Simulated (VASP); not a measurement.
# Sn11Ge7 (an interface model) in VASP: single point with PBEsol

Aim: the single point of Sn11Ge7 (an interface model) with PBEsol.

Program: VASP 6.6.1. These are calculated values, not measurements. Logs are shortened: lines on timing, memory, paths and dates and some standing lists are left out, and cuts for length are marked.

## (1) The cell of the first run

The cell holds layers of an interface, 18 atoms: a = 4.624 Å, b = 4.624 Å, c = 31.605 Å, α = 90.00°, β = 90.00°, γ = 120.00°.

## (2) Single point, PBEsol

The input, INCAR:

```
SYSTEM = Sn11Ge7
PREC = Accurate
ENCUT = 410
EDIFF = 1E-6
ISMEAR = -1
SIGMA = 0.05
LREAL = .FALSE.
LASPH = .TRUE.
NELM = 120
ALGO = Normal
ISIF = 2
LWAVE = .FALSE.
LCHARG = .FALSE.
GGA = PS
NBANDS = 141
GGA_COMPAT = .FALSE.
```

The input, KPOINTS:

```
Automatic mesh
0
G
  6 6 1
  0 0 0
```

The input, POSCAR:

```
Sn11Ge7
1.0
    3.2697510000     -3.2697510000      0.0000000000
    0.0000000000      3.2697510000     -3.2697510000
   18.2471373028     18.2471373028     18.2471373028
Ge Sn
7 11
Direct
    0.0000000000      0.0000000000      0.9867650000
    0.0000000000      0.0000000000      0.2815040000
    0.0000000000      0.0000000000      0.0654000000
    0.3333330000      0.6666670000      0.0852830000
    0.3333330000      0.6666670000      0.1638160000
    0.6666670000      0.3333330000      0.1835500000
    0.6666670000      0.3333330000      0.2619720000
    0.0000000000      0.0000000000      0.6347830000
    0.0000000000      0.0000000000      0.3658520000
    0.0000000000      0.0000000000      0.7243910000
    0.3333330000      0.6666670000      0.3958340000
    0.3333330000      0.6666670000      0.7543250000
    0.3333330000      0.6666670000      0.4853120000
    0.3333330000      0.6666670000      0.8438600000
    0.6666670000      0.3333330000      0.5153140000
    0.6666670000      0.3333330000      0.8737310000
    0.6666670000      0.3333330000      0.6049030000
    0.6666670000      0.3333330000      0.9637780000
```

Potentials or basis: VASP PAW PBE potentials, release 64 (Ge_d, Sn_d).

Run with:

```bash
$ cat potpaw_PBE.64/Ge_d/POTCAR potpaw_PBE.64/Sn_d/POTCAR > POTCAR
$ mpirun -np 1 vasp_std > vasp.out
```

OUTCAR:

```text
SYSTEM = Sn11Ge7
   PREC = Accurate
   ENCUT = 410
   EDIFF = 1E-6
   ISMEAR = -1
   LREAL = .FALSE.
   LASPH = .TRUE.
   NELM = 120
   ISIF = 2
   GGA = PS

 ion  position               nearest neighbor table
   1  0.000  0.000  0.987-   3 2.49  18 2.77  18 2.77  18 2.77
   2  0.000  0.000  0.282-   9 2.67   7 2.74   7 2.74   7 2.74
   3  0.000  0.000  0.065-   1 2.49   4 2.74   4 2.74   4 2.74
   4  0.333  0.667  0.085-   5 2.48   3 2.74   3 2.74   3 2.74
   5  0.333  0.667  0.164-   4 2.48   6 2.74   6 2.74   6 2.74
   6  0.667  0.333  0.184-   7 2.48   5 2.74   5 2.74   5 2.74
[... 10 lines left out ...]
  17  0.667  0.333  0.605-  15 2.83   8 2.83   8 2.83   8 2.83
  18  0.667  0.333  0.964-   1 2.77   1 2.77   1 2.77  16 2.85

  LATTYP: Found a hexagonal cell.
 ALAT       =     4.6241262098
 C/A-ratio  =     6.8347980715

  Lattice vectors:

 A1 = (   3.2697510000,  -3.2697510000,   0.0000000000)
 A2 = (   0.0000000000,   3.2697510000,  -3.2697510000)
 A3 = (  18.2471373028,  18.2471373028,  18.2471373028)

Analysis of symmetry for initial positions (statically):
=====================================================================
 Subroutine PRICEL returns:
 Original cell was already a primitive cell.

 Routine SETGRP: Setting up the symmetry group for a
 hexagonal supercell.

 Subroutine GETGRP returns: Found  6 space group operations
 (whereof  6 operations were pure point group operations)
 out of a pool of 24 trial point group operations.

The static configuration has the point symmetry C_3v.

Analysis of symmetry for dynamics (positions and initial velocities):
=====================================================================
 Subroutine PRICEL returns:
 Original cell was already a primitive cell.

 Routine SETGRP: Setting up the symmetry group for a
 hexagonal supercell.

 Subroutine GETGRP returns: Found  6 space group operations
 (whereof  6 operations were pure point group operations)
 out of a pool of 24 trial point group operations.

The dynamic configuration has the point symmetry C_3v.

 Subroutine INISYM returns: Found  6 space group operations
 (whereof  6 operations are pure point group operations),
 and found     1 'primitive' translations

----------------------------------------------------------------------------------------

                                     Primitive cell

  volume of cell :     585.2553

  direct lattice vectors                    reciprocal lattice vectors
     3.269751000 -3.269751000  0.000000000     0.203889124 -0.101944562 -0.101944562
     0.000000000  3.269751000 -3.269751000     0.101944562  0.101944562 -0.203889124
    18.247137303 18.247137303 18.247137303     0.018267706  0.018267706  0.018267706

  length of vectors
     4.624126210  4.624126210 31.604968901     0.249712159  0.249712159  0.031640594

  position of ions in fractional coordinates (direct lattice)
     0.000000000  0.000000000  0.986765000
     0.000000000  0.000000000  0.281504000
     0.000000000  0.000000000  0.065400000
     0.333333000  0.666667000  0.085283000
     0.333333000  0.666667000  0.163816000
     0.666667000  0.333333000  0.183550000
[... 10 lines left out ...]
     0.666667000  0.333333000  0.604903000
     0.666667000  0.333333000  0.963778000

  ion indices of the primitive-cell ions
   primitive index   ion index
                 1           1
                 2           2
                 3           3
                 4           4
                 5           5
                 6           6
[... 10 lines left out ...]
                17          17
                18          18

----------------------------------------------------------------------------------------

 KPOINTS: Automatic mesh

Automatic generation of k-mesh.
 Grid dimensions read from file:
 generate k-points for:    6    6    1

 Generating k-lattice:

  Cartesian coordinates                     Fractional coordinates (reciprocal lattice)
     0.033981521 -0.016990760 -0.016990760     0.166666667  0.000000000  0.000000000
     0.016990760  0.016990760 -0.033981521     0.000000000  0.166666667  0.000000000
     0.018267706  0.018267706  0.018267706     0.000000000  0.000000000  1.000000000

  Length of vectors
     0.041618693  0.041618693  0.031640594

  Shift w.r.t. Gamma in fractional coordinates (k-lattice)
     0.000000000  0.000000000  0.000000000

 Subroutine IBZKPT returns following result:
 ===========================================

 Found      7 irreducible k-points:

 Following reciprocal coordinates:
            Coordinates               Weight
  0.000000  0.000000  0.000000      1.000000
  0.166667  0.000000  0.000000      6.000000
  0.333333  0.000000  0.000000      6.000000
  0.500000  0.000000  0.000000      3.000000
  0.166667  0.166667  0.000000      6.000000
  0.333333  0.166667  0.000000     12.000000
  0.333333  0.333333  0.000000      2.000000
   k-points           NKPTS =      7   k-points in BZ     NKDIM =      7   number of bands    NBANDS=    141
   number of dos      NEDOS =    301   number of ions     NIONS =     18
   total plane-waves  NPLWV = 215040
   dimension x,y,z NGX =    32 NGY =   32 NGZ =  210
   dimension x,y,z NGXF=    64 NGYF=   64 NGZF=  420
   ions per type =               7  11
   NGX,Y,Z   is equivalent  to a cutoff of  11.50, 11.50, 11.05 a.u.
   NGXF,Y,Z  is equivalent  to a cutoff of  23.01, 23.01, 22.09 a.u.
 SYSTEM =  Sn11Ge7
   PREC   = accura    normal or accurate (medium, high low for compatibility)
   ISTART =      0    job   : 0-new  1-cont  2-samecut
   ICHARG =      2    charge: 1-file 2-atom 10-const
   ISPIN  =      1    spin polarized calculation?
   LNONCOLLINEAR =      F non collinear calculations
   LSORBIT =      F    spin-orbit coupling
   LASPH  =      T    aspherical Exc in radial PAW
   ENCUT  =  410.0 eV  30.13 Ry    5.49 a.u.   7.63  7.63 52.18*2*pi/ulx,y,z
   NELM   =    120;   NELMIN=  2; NELMDL= -5     # of ELM steps
   EDIFF  = 0.1E-05   stopping-criterion for ELM
   LREAL  =      F    real-space projection
   EDIFFG = 0.1E-04   stopping-criterion for IOM
   NSW    =      0    number of steps for IOM
   IBRION =     -1    ionic relax: 0-MD 1-quasi-New 2-CG
   NFREE  =      0    steps in history (QN), initial steepest desc. (CG)
   ISIF   =      2    stress and relaxation
   ISYM   =      2    0-nonsym 1-usesym 2-fastsym
   POTIM  = 0.5000    time-step for ionic-motion
   TEBEG  =    0.0;   TEEND  =   0.0 temperature during run
   PSTRESS=    0.0 pullay stress
   NELECT =     252.0000    total number of electrons
   NUPDOWN=      -1.0000    fix difference up-down
   EMIN   =  10.00;   EMAX   =-10.00  energy-range for DOS
   EFERMI =   0.00;   METHOD = LEGACY
   ISMEAR =    -1;   SIGMA  =   0.05  broadening in eV -4-tet -1-fermi 0-gaus
   EFERMI_NEDOS =   21; number of points for ismear=-14 and -15
   IALGO  =     38    algorithm
   IMIX   =      4    mixing-type and parameters
     AMIX     =   0.40;   BMIX     =  1.00
     AMIX_MAG =   1.60;   BMIX_MAG =  1.00
  volume/ion in A,a.u.               =      32.51       219.42
  Fermi-wavevector in a.u.,A,eV,Ry     =   1.236213  2.336103 20.792723  1.528222
  Thomas-Fermi vector in A             =   2.370831
   LORBIT       =      0    0 simple, 1 ext, 2 COOP (PROOUT), +10 PAW based schemes
   GGA     = PS    functional components
   LHFCALC =     F    Hartree Fock is set to
   AEXX    =    0.0000 exact exchange contribution
   IVDW    =     0    specifies the selected vdW correction
   LEPSILON=     F    determine dielectric tensor
   LRPA    =     F    only Hartree local field effects (RPA)
 non-spin polarized calculation
  energy-cutoff  :      410.00
  volume of cell :      585.26
 maximum number of plane-waves:     11115
 NGX is ok and might be reduce to    32
   NGX = 15   NGY = 15   NGZ =105

 number of electron     252.0000034 magnetization

 Free energy of the ion-electron system (eV)
  ---------------------------------------------------
  ext. energy  EPLUGINS =         0.00000000
  ---------------------------------------------------
  free energy    TOTEN  =       -78.70304583 eV

  energy without entropy =      -78.67904333  energy(sigma->0) =      -78.69104458

 E-fermi :   4.2374     XC(G=0):  -9.0037

 val. band max:        4.2199173090   @ k =   0.0000   0.0000   0.0000
 cond. band min:       4.3351805810   @ k =   0.1667   0.0000   0.0000
 fundamental gap:      0.1152632720
 Fermi energy:         4.2373558304

 k-point     1 :       0.0000    0.0000    0.0000
  band No.  band energies     occupation
      1     -20.2119      2.00000
      2     -20.1958      2.00000
      3     -20.1958      2.00000
      4     -20.1794      2.00000
      5     -20.1689      2.00000
      6     -20.1689      2.00000
[... 130 lines left out ...]
    137       6.4943      0.00000
    138       6.7408      0.00000

 k-point     2 :       0.1667    0.0000    0.0000
  band No.  band energies     occupation
      1     -20.2150      2.00000
      2     -20.2026      2.00000
      3     -20.1986      2.00000
      4     -20.1801      2.00000
      5     -20.1642      2.00000
      6     -20.1636      2.00000
[... 130 lines left out ...]
    137       6.4160      0.00000
    138       6.9323      0.00000

 k-point     3 :       0.3333    0.0000    0.0000
  band No.  band energies     occupation
      1     -20.2206      2.00000
      2     -20.2117      2.00000
      3     -20.2011      2.00000
      4     -20.1814      2.00000
      5     -20.1722      2.00000
      6     -20.1594      2.00000
[... 130 lines left out ...]
    137       6.3736      0.00000
    138       6.8571      0.00000

 k-point     4 :       0.5000    0.0000    0.0000
  band No.  band energies     occupation
      1     -20.2231      2.00000
      2     -20.2153      2.00000
      3     -20.2018      2.00000
      4     -20.1818      2.00000
      5     -20.1764      2.00000
      6     -20.1598      2.00000
[... 130 lines left out ...]
    137       6.2847      0.00000
    138       6.5045      0.00000

 k-point     5 :       0.1667    0.1667    0.0000
  band No.  band energies     occupation
      1     -20.2188      2.00000
      2     -20.2131      2.00000
      3     -20.1977      2.00000
      4     -20.1810      2.00000
      5     -20.1692      2.00000
      6     -20.1615      2.00000
[... 130 lines left out ...]
    137       6.7690      0.00000
    138       6.8083      0.00000

 k-point     6 :       0.3333    0.1667    0.0000
  band No.  band energies     occupation
      1     -20.2239      2.00000
      2     -20.2197      2.00000
      3     -20.1958      2.00000
      4     -20.1816      2.00000
      5     -20.1750      2.00000
      6     -20.1632      2.00000
[... 130 lines left out ...]
    137       6.7833      0.00000
    138       7.1105      0.00000

 k-point     7 :       0.3333    0.3333    0.0000
  band No.  band energies     occupation
      1     -20.2281      2.00000
      2     -20.2213      2.00000
      3     -20.1919      2.00000
      4     -20.1814      2.00000
      5     -20.1758      2.00000
      6     -20.1694      2.00000
[... 130 lines left out ...]
    137       7.6323      0.00000
    138       7.7476      0.00000
 [bands above 138 left out]

------------------------ aborting loop because EDIFF is reached ----------------------------------------

  FORCE on cell =-STRESS in cart. coord.  units (eV):
  Direction    XX          YY          ZZ          XY          YZ          ZX
  --------------------------------------------------------------------------------------
  -------------------------------------------------------------------------------------
  Total      -10.8697455    -10.8697455    -10.8697455      4.9999086      4.9999086      4.9999086
  in kB      -29.7566887    -29.7566887    -29.7566887     13.6875996     13.6875996     13.6875996
  external PRESSURE =     -29.7566887 kB  Pullay stress =       0.0000000 kB

 VOLUME and BASIS-vectors are now :
 -----------------------------------------------------------------------------
  energy-cutoff  :      410.00
  volume of cell :      585.26
      direct lattice vectors                 reciprocal lattice vectors
     3.269751000 -3.269751000  0.000000000     0.203889124 -0.101944562 -0.101944562
     0.000000000  3.269751000 -3.269751000     0.101944562  0.101944562 -0.203889124
    18.247137303 18.247137303 18.247137303     0.018267706  0.018267706  0.018267706

 POSITION                                       TOTAL-FORCE (eV/Angst)
 -----------------------------------------------------------------------------------
     18.00564     18.00564     18.00564         0.016879      0.016879      0.016879
      5.13664      5.13664      5.13664        -0.008851     -0.008851     -0.008851
      1.19336      1.19336      1.19336         0.006251      0.006251      0.006251
      2.64609      2.64609     -0.62366        -0.003499     -0.003499     -0.003499
      4.07909      4.07909      0.80934         0.014622      0.014622      0.014622
      5.52910      2.25934      2.25935        -0.013334     -0.013334     -0.013334
[... 10 lines left out ...]
     13.21758      9.94783      9.94783        -0.004731     -0.004731     -0.004731
     19.76602     16.49627     16.49627        -0.010878     -0.010878     -0.010878
 -----------------------------------------------------------------------------------
    total drift:                                0.000243      0.000174      0.000244

  FREE ENERGIE OF THE ION-ELECTRON SYSTEM (eV)
  ---------------------------------------------------
  free  energy   TOTEN  =       -78.7030458284 eV

  energy  without entropy=      -78.6790433338  energy(sigma->0) =      -78.69104458
```

Run time: 28 min. Hardware: 1 thread of Intel Xeon 8259CL, shared host; peak memory 0.68 GiB.

Results:

```yaml
Free_energy: -78.7030 eV
Pressure: -3.0 GPa
Largest_force: 0.029 eV/Å
Band_gap_on_the_k_mesh: zero (filled and empty bands touch)
```

Forces in eV/Å, atoms in the order of the input:
```
Ge   0.017  0.017  0.017
Ge  -0.009 -0.009 -0.009
Ge   0.006  0.006  0.006
Ge  -0.003 -0.003 -0.003
Ge   0.015  0.015  0.015
Ge  -0.013 -0.013 -0.013
Ge   0.002  0.002  0.002
Sn   0.004  0.004  0.004
Sn  -0.011 -0.011 -0.011
Sn  -0.003 -0.003 -0.003
Sn   0.007  0.007  0.007
Sn   0.001  0.001  0.001
Sn  -0.004 -0.004 -0.004
Sn  -0.004 -0.004 -0.004
Sn   0.006  0.006  0.006
Sn   0.006  0.006  0.006
Sn  -0.005 -0.005 -0.005
Sn  -0.011 -0.011 -0.011
```

Stress tensor (GPa, compression positive):
```
-2.98  1.37  1.37
 1.37 -2.98  1.37
 1.37  1.37 -2.98
```

Levels at points of the mesh, in eV from the Fermi level:
| k point | band 123 | band 124 | band 125 | band 126 | band 127 | band 128 | band 129 | band 130 |
| --- | --- | --- | --- | --- | --- | --- | --- | --- |
| (0.00, 0.00, 0.00) | -0.13 | -0.13 | -0.05 | -0.02 | -0.02 | 0.11 | 0.22 | 0.22 |
| (0.50, 0.00, 0.00) | -1.22 | -1.04 | -0.96 | -0.81 | 0.34 | 0.45 | 0.55 | 0.71 |

Caveat: the PAW data sets were made with another functional, which shifts forces and pressure a little; spin-orbit coupling is left out, which moves the levels of the heavy elements.

The gap in the log of VASP goes by the Fermi energy; the results here count the filled bands.